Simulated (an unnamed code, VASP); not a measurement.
**AlGaN2: VASP beside the unnamed code**

```xyz
4
Lattice="2.9226 0.0000 0.0000 0.0000 2.9226 0.0000 0.0000 0.0000 4.1372" Properties=species:S:1:pos:R:3 pbc="T T T"
Al    0.0000    0.0000    0.0000
N     0.0000    0.0000    2.0686
N     1.4613    1.4613    0.0000
Ga    1.4613    1.4613    2.0686
```

Alike in both runs: task single point; functional PBE; k mesh 6 × 6 × 4; no spin polarisation.

|  | VASP | unnamed code |
| --- | --- | --- |
| version | VASP 6.6.1 | unnamed code |
| potentials or method | VASP PAW PBE potentials, release 64 (Al, N, Ga_d) | plane waves, PAW |
| plane-wave cutoff (eV) | 520 | 420 |
| occupations | gaussian, width 0.01 eV | fixed |
| valence electrons in the cell | 26 | 26 |

The unnamed code gave:

- gap on the k mesh at the Fermi level (eV): 1.18
- pressure (GPa): 7.3

Task: What did VASP give for the same quantities?

Result: gap on the k mesh at the Fermi level (eV): 1.17; pressure (GPa): 7.6.

Time and hardware:

|  | VASP | unnamed code |
| --- | --- | --- |
| wall time | not given | 0.48 s |
| run on | 1 core | 4 threads |
| processor | AMD EPYC 7R43 (Zen 3) | Arm Neoverse V1 |
| launch command | `mpirun -np 1 vasp_std > vasp.out` | `dft run input.yaml --threads 4 --pin off --max-ram 3686MiB --backend cpu --events-out ev --progress --plain --runs-dir out` |

Each run was timed once on a shared host, so it is rough. A run may also have computed things that aren't shown. The unnamed code was a development build. These times show the scale of the cost.
